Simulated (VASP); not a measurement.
# Pt (Im-3m) in VASP: single point with PBE

Aim: the single point of Pt with PBE.

All numbers are computed with VASP 6.6.1; they aren't measurements. Logs are shortened: lines on timing, memory, paths and dates and some standing lists are left out, and cuts for length are marked.

### Step 1. The cell of the first run

The structure is cubic, space group Im-3m (No. 229). The conventional cell has a = 3.164 Å, b = 3.164 Å, c = 3.164 Å, α = 90.00°, β = 90.00°, γ = 90.00°. Pt (site symmetry m-3m) has 14 Pt at 2.74 to 3.16 Å within 3.6 Å.

This isn't the form of Pt at room conditions, which is fcc.

### Step 2. Single point, PBE

Input file INCAR:

```
PREC = Accurate ; ENCUT = 500
EDIFF = 1E-6 ; ISMEAR = 0
SIGMA = 0.1 ; LREAL = F
LASPH = T ; NELM = 120
ALGO = Normal ; ISIF = 2
LWAVE = F ; LCHARG = T
GGA = PE ; LELF = T
LVHAR = T ; NBANDS = 11
GGA_COMPAT = F
```

Input file KPOINTS:

```
Automatic mesh
0
Gamma
  10 10 10
```

Input file POSCAR:

```
Pt
1.0
   -1.5818722326      1.5818722326      1.5818722326
    1.5818722326     -1.5818722326      1.5818722326
    1.5818722326      1.5818722326     -1.5818722326
Pt
1
Direct
    0.0000000000      0.0000000000      0.0000000000
```

Potentials or basis: VASP PAW PBE potentials, release 64 (Pt).

Started as:

```
cat potpaw_PBE.64/Pt/POTCAR > POTCAR
mpirun -np 1 vasp_std > vasp.out
```

OUTCAR:

```text
PREC = Accurate
   ENCUT = 500
   EDIFF = 1E-6
   ISMEAR = 0
   LREAL = F
   LASPH = T
   NELM = 120
   ISIF = 2
   GGA = PE

 ion  position               nearest neighbor table
   1  0.000  0.000  0.000-

  LATTYP: Found a body centered cubic cell.
 ALAT       =     3.1637444652

  Lattice vectors:

 A1 = (  -1.5818722326,   1.5818722326,   1.5818722326)
 A2 = (   1.5818722326,  -1.5818722326,   1.5818722326)
 A3 = (   1.5818722326,   1.5818722326,  -1.5818722326)

Analysis of symmetry for initial positions (statically):
=====================================================================
 Subroutine PRICEL returns:
 Original cell was already a primitive cell.

 Routine SETGRP: Setting up the symmetry group for a
 body centered cubic supercell.

 Subroutine GETGRP returns: Found 48 space group operations
 (whereof 48 operations were pure point group operations)
 out of a pool of 48 trial point group operations.

The static configuration has the point symmetry O_h .

Analysis of symmetry for dynamics (positions and initial velocities):
=====================================================================
 Subroutine PRICEL returns:
 Original cell was already a primitive cell.

 Routine SETGRP: Setting up the symmetry group for a
 body centered cubic supercell.

 Subroutine GETGRP returns: Found 48 space group operations
 (whereof 48 operations were pure point group operations)
 out of a pool of 48 trial point group operations.

The dynamic configuration has the point symmetry O_h .

 Subroutine INISYM returns: Found 48 space group operations
 (whereof 48 operations are pure point group operations),
 and found     1 'primitive' translations

----------------------------------------------------------------------------------------

                                     Primitive cell

  volume of cell :      15.8334

  direct lattice vectors                    reciprocal lattice vectors
    -1.581872233  1.581872233  1.581872233     0.000000000  0.316081154  0.316081154
     1.581872233 -1.581872233  1.581872233     0.316081154  0.000000000  0.316081154
     1.581872233  1.581872233 -1.581872233     0.316081154  0.316081154  0.000000000

  length of vectors
     2.739883078  2.739883078  2.739883078     0.447006254  0.447006254  0.447006254

  position of ions in fractional coordinates (direct lattice)
     0.000000000  0.000000000  0.000000000

  ion indices of the primitive-cell ions
   primitive index   ion index
                 1           1

----------------------------------------------------------------------------------------

 KPOINTS: Automatic mesh

Automatic generation of k-mesh.
 Grid dimensions read from file:
 generate k-points for:   10   10   10

 Generating k-lattice:

  Cartesian coordinates                     Fractional coordinates (reciprocal lattice)
     0.000000000  0.031608115  0.031608115     0.100000000  0.000000000  0.000000000
     0.031608115  0.000000000  0.031608115     0.000000000  0.100000000  0.000000000
     0.031608115  0.031608115  0.000000000     0.000000000  0.000000000  0.100000000

  Length of vectors
     0.044700625  0.044700625  0.044700625

  Shift w.r.t. Gamma in fractional coordinates (k-lattice)
     0.000000000  0.000000000  0.000000000

 Subroutine IBZKPT returns following result:
 ===========================================

 Found     47 irreducible k-points:

 Following reciprocal coordinates:
            Coordinates               Weight
  0.000000  0.000000  0.000000      1.000000
  0.100000  0.000000  0.000000     12.000000
  0.200000  0.000000  0.000000     12.000000
  0.300000  0.000000  0.000000     12.000000
  0.400000  0.000000  0.000000     12.000000
  0.500000  0.000000  0.000000      6.000000
[... 16 lines left out ...]
  0.300000  0.300000  0.100000      8.000000
 -0.300000  0.300000  0.100000     24.000000
 [... further k-points ...]
   k-points           NKPTS =     47   k-points in BZ     NKDIM =     47   number of bands    NBANDS=     11
   number of dos      NEDOS =    301   number of ions     NIONS =      1
   total plane-waves  NPLWV =   8000
   dimension x,y,z NGX =    20 NGY =   20 NGZ =   20
   dimension x,y,z NGXF=    40 NGYF=   40 NGZF=   40
   ions per type =               1
   NGX,Y,Z   is equivalent  to a cutoff of  12.14, 12.14, 12.14 a.u.
   NGXF,Y,Z  is equivalent  to a cutoff of  24.27, 24.27, 24.27 a.u.
 SYSTEM =  unknown system
   PREC   = accura    normal or accurate (medium, high low for compatibility)
   ISTART =      0    job   : 0-new  1-cont  2-samecut
   ICHARG =      2    charge: 1-file 2-atom 10-const
   ISPIN  =      1    spin polarized calculation?
   LNONCOLLINEAR =      F non collinear calculations
   LSORBIT =      F    spin-orbit coupling
   LASPH  =      T    aspherical Exc in radial PAW
   ENCUT  =  500.0 eV  36.75 Ry    6.06 a.u.   5.00  5.00  5.00*2*pi/ulx,y,z
   NELM   =    120;   NELMIN=  2; NELMDL= -5     # of ELM steps
   EDIFF  = 0.1E-05   stopping-criterion for ELM
   LREAL  =      F    real-space projection
   EDIFFG = 0.1E-04   stopping-criterion for IOM
   NSW    =      0    number of steps for IOM
   IBRION =     -1    ionic relax: 0-MD 1-quasi-New 2-CG
   NFREE  =      0    steps in history (QN), initial steepest desc. (CG)
   ISIF   =      2    stress and relaxation
   ISYM   =      2    0-nonsym 1-usesym 2-fastsym
   POTIM  = 0.5000    time-step for ionic-motion
   TEBEG  =    0.0;   TEEND  =   0.0 temperature during run
   PSTRESS=    0.0 pullay stress
   NELECT =      10.0000    total number of electrons
   NUPDOWN=      -1.0000    fix difference up-down
   EMIN   =  10.00;   EMAX   =-10.00  energy-range for DOS
   EFERMI =   0.00;   METHOD = LEGACY
   ISMEAR =     0;   SIGMA  =   0.10  broadening in eV -4-tet -1-fermi 0-gaus
   EFERMI_NEDOS =   21; number of points for ismear=-14 and -15
   IALGO  =     38    algorithm
   IMIX   =      4    mixing-type and parameters
     AMIX     =   0.40;   BMIX     =  1.00
     AMIX_MAG =   1.60;   BMIX_MAG =  1.00
  volume/ion in A,a.u.               =      15.83       106.85
  Fermi-wavevector in a.u.,A,eV,Ry     =   1.404592  2.654293 26.842633  1.972878
  Thomas-Fermi vector in A             =   2.527138
   LORBIT       =      0    0 simple, 1 ext, 2 COOP (PROOUT), +10 PAW based schemes
   GGA     = PE    functional components
   LHFCALC =     F    Hartree Fock is set to
   AEXX    =    0.0000 exact exchange contribution
   IVDW    =     0    specifies the selected vdW correction
   LEPSILON=     F    determine dielectric tensor
   LRPA    =     F    only Hartree local field effects (RPA)
 non-spin polarized calculation
 Gauss-broadening in eV      SIGMA  =   0.10
  energy-cutoff  :      500.00
  volume of cell :       15.83
 maximum number of plane-waves:       418
   NGX =  9   NGY =  9   NGZ =  9

 number of electron      10.0000000 magnetization

 Free energy of the ion-electron system (eV)
  ---------------------------------------------------
  ext. energy  EPLUGINS =         0.00000000
  ---------------------------------------------------
  free energy    TOTEN  =        -6.00902346 eV

  energy without entropy =       -6.00505009  energy(sigma->0) =       -6.00703677

 E-fermi :  10.3072     XC(G=0): -13.1901

 val. band max:       10.2699682967   @ k =  -0.3000   0.3000   0.2000
 cond. band min:      10.3702337340   @ k =  -0.4000   0.4000   0.2000
 fundamental gap:      0.1002654373
 Fermi energy:        10.3071614405

 k-point     1 :       0.0000    0.0000    0.0000
  band No.  band energies     occupation
      1       0.6878      2.00000
      2       6.6967      2.00000
      3       6.6967      2.00000
      4       6.6967      2.00000
      5       9.1741      2.00000
      6       9.1741      2.00000
      7      27.2611      0.00000
      8      27.2611      0.00000
      9      27.2611      0.00000
     10      37.2727      0.00000
     11      37.2740      0.00000

 k-point     2 :       0.1000    0.0000    0.0000
  band No.  band energies     occupation
      1       1.0890      2.00000
      2       6.5424      2.00000
      3       6.6928      2.00000
      4       7.0184      2.00000
      5       8.9888      2.00000
      6       9.1855      2.00000
      7      27.4059      0.00000
      8      27.4985      0.00000
      9      27.8504      0.00000
     10      34.0414      0.00000
     11      34.4274      0.00000

 k-point     3 :       0.2000    0.0000    0.0000
  band No.  band energies     occupation
      1       2.1615      2.00000
      2       6.1604      2.00000
      3       6.6629      2.00000
      4       7.9334      2.00000
      5       8.7495      2.00000
      6       9.2330      2.00000
      7      26.3735      0.00000
      8      26.9592      0.00000
      9      29.4867      0.00000
     10      32.4489      0.00000
     11      32.8347      0.00000

 k-point     4 :       0.3000    0.0000    0.0000
  band No.  band energies     occupation
      1       3.2934      2.00000
      2       5.7259      2.00000
      3       7.0701      2.00000
      4       8.8264      2.00000
      5       9.2627      2.00000
      6       9.3293      2.00000
      7      22.5922      0.00000
      8      25.3508      0.00000
      9      29.9613      0.00000
     10      31.7979      0.00000
     11      33.1858      0.00000

 k-point     5 :       0.4000    0.0000    0.0000
  band No.  band energies     occupation
      1       3.6341      2.00000
      2       5.3996      2.00000
      3       8.5852      2.00000
      4       9.2576      2.00000
      5       9.4408      2.00000
      6      10.5968      0.00004
      7      18.6050      0.00000
      8      23.9496      0.00000
      9      27.1284      0.00000
     10      34.0725      0.00000
     11      34.0985      0.00000

 k-point     6 :       0.5000    0.0000    0.0000
  band No.  band energies     occupation
      1       3.6213      2.00000
      2       5.2802      2.00000
      3       8.9931      2.00000
      4       9.4924      2.00000
      5      10.4375      0.06533
      6      11.2060      0.00000
      7      16.4405      0.00000
      8      23.4297      0.00000
      9      25.9981      0.00000
     10      34.1739      0.00000
     11      35.0308      0.00000

 k-point     7 :       0.1000    0.1000    0.0000
  band No.  band energies     occupation
      1       1.8388      2.00000
      2       6.3740      2.00000
      3       6.4987      2.00000
      4       7.7112      2.00000
      5       8.7281      2.00000
      6       9.2607      2.00000
      7      27.2231      0.00000
      8      27.5613      0.00000
      9      28.4238      0.00000
     10      31.5853      0.00000
     11      33.2245      0.00000

 k-point     8 :       0.2000    0.1000    0.0000
  band No.  band energies     occupation
      1       3.0532      2.00000
      2       5.9862      2.00000
      3       6.4315      2.00000
      4       8.6094      2.00000
      5       8.9720      2.00000
      6       9.3930      2.00000
      7      24.6005      0.00000
      8      26.1250      0.00000
      9      29.1897      0.00000
     10      30.0886      0.00000
     11      33.7737      0.00000
[... 141 lines left out ...]
 k-point    19 :      -0.1000    0.1000    0.1000
  band No.  band energies     occupation
      1       1.4834      2.00000
      2       6.7271      2.00000
      3       6.7271      2.00000
      4       7.0118      2.00000
      5       8.5492      2.00000
      6       9.3988      2.00000
      7      27.2834      0.00000
      8      28.3509      0.00000
      9      28.3509      0.00000
     10      30.6882      0.00000
     11      35.6540      0.00000

 k-point    20 :       0.2000    0.2000    0.1000
  band No.  band energies     occupation
      1       4.8832      2.00000
      2       5.6530      2.00000
      3       5.9980      2.00000
      4       9.1798      2.00000
      5       9.4452      2.00000
      6      12.8004      0.00000
      7      19.4530      0.00000
      8      22.5826      0.00000
      9      24.0755      0.00000
     10      32.0972      0.00000
     11      36.5241      0.00000

 k-point    21 :       0.3000    0.2000    0.1000
  band No.  band energies     occupation
      1       4.8956      2.00000
      2       5.5615      2.00000
      3       6.9381      2.00000
      4       9.3079      2.00000
      5       9.5332      2.00000
      6      14.8138      0.00000
      7      16.8049      0.00000
      8      20.9729      0.00000
      9      23.5331      0.00000
     10      33.6555      0.00000
     11      35.5458      0.00000

 k-point    22 :      -0.2000    0.2000    0.1000
  band No.  band energies     occupation
      1       2.5367      2.00000
      2       6.4542      2.00000
      3       6.7328      2.00000
      4       7.8448      2.00000
      5       8.1103      2.00000
      6       9.5584      2.00000
      7      26.4893      0.00000
      8      27.1533      0.00000
      9      29.4586      0.00000
     10      30.6109      0.00000
     11      33.5350      0.00000

 k-point    23 :       0.3000    0.3000    0.1000
  band No.  band energies     occupation
      1       5.0008      2.00000
      2       6.2960      2.00000
      3       6.2960      2.00000
      4       9.4740      2.00000
      5       9.4740      2.00000
      6      15.2963      0.00000
      7      18.1936      0.00000
      8      18.1936      0.00000
      9      23.5458      0.00000
     10      34.5801      0.00000
     11      34.5801      0.00000

 k-point    24 :      -0.3000    0.3000    0.1000
  band No.  band energies     occupation
      1       3.6565      2.00000
      2       6.0481      2.00000
      3       6.7985      2.00000
      4       8.3468      2.00000
      5       9.1802      2.00000
      6       9.7320      2.00000
      7      22.6986      0.00000
      8      25.8396      0.00000
      9      28.6399      0.00000
     10      32.0772      0.00000
     11      33.2658      0.00000

 [... further k-points ...]
[... 5 lines left out ...]
  --------------------------------------------------------------------------------------
  -------------------------------------------------------------------------------------
  Total       -0.0436351     -0.0436351     -0.0436351      0.0000000     -0.0000000      0.0000000
  in kB       -4.4154214     -4.4154214     -4.4154214      0.0000000     -0.0000000      0.0000000
  external PRESSURE =      -4.4154214 kB  Pullay stress =       0.0000000 kB

 VOLUME and BASIS-vectors are now :
 -----------------------------------------------------------------------------
  energy-cutoff  :      500.00
  volume of cell :       15.83
      direct lattice vectors                 reciprocal lattice vectors
    -1.581872233  1.581872233  1.581872233     0.000000000  0.316081154  0.316081154
     1.581872233 -1.581872233  1.581872233     0.316081154  0.000000000  0.316081154
     1.581872233  1.581872233 -1.581872233     0.316081154  0.316081154  0.000000000

 POSITION                                       TOTAL-FORCE (eV/Angst)
 -----------------------------------------------------------------------------------
      0.00000      0.00000      0.00000        -0.000000     -0.000000     -0.000000
 -----------------------------------------------------------------------------------
    total drift:                                0.000000     -0.000000      0.000000

  FREE ENERGIE OF THE ION-ELECTRON SYSTEM (eV)
  ---------------------------------------------------
  free  energy   TOTEN  =        -6.0090234554 eV

  energy  without entropy=       -6.0050500906  energy(sigma->0) =       -6.00703677
```

Wall time 4.7 s (1 thread of Intel Xeon 8481C, shared host); peak memory 0.13 GiB.

Results:

```yaml
Free_energy: -6.0090 eV
Pressure: -0.4 GPa
Band_gap_on_the_k_mesh: zero (bands 5 and 6 overlap by 2.11 eV)
```

Levels at points of the mesh, in eV from the Fermi level:
```tsv
k point	band 1	band 2	band 3	band 4	band 5	band 6	band 7	band 8	band 9	band 10
(0.00, 0.00, 0.00)	-9.62	-3.61	-3.61	-3.61	-1.13	-1.13	16.95	16.95	16.95	26.97
(0.50, 0.00, 0.00)	-6.69	-5.03	-1.31	-0.81	0.13	0.90	6.13	13.12	15.69	23.87
(0.50, 0.50, 0.50)	-6.19	-6.19	0.38	0.38	0.38	7.52	7.52	7.52	12.61	18.85
```

Caveat: spin-orbit coupling is left out, which moves the levels of the heavy elements.

The gap in the log of VASP goes by the Fermi energy; the results here count the filled bands.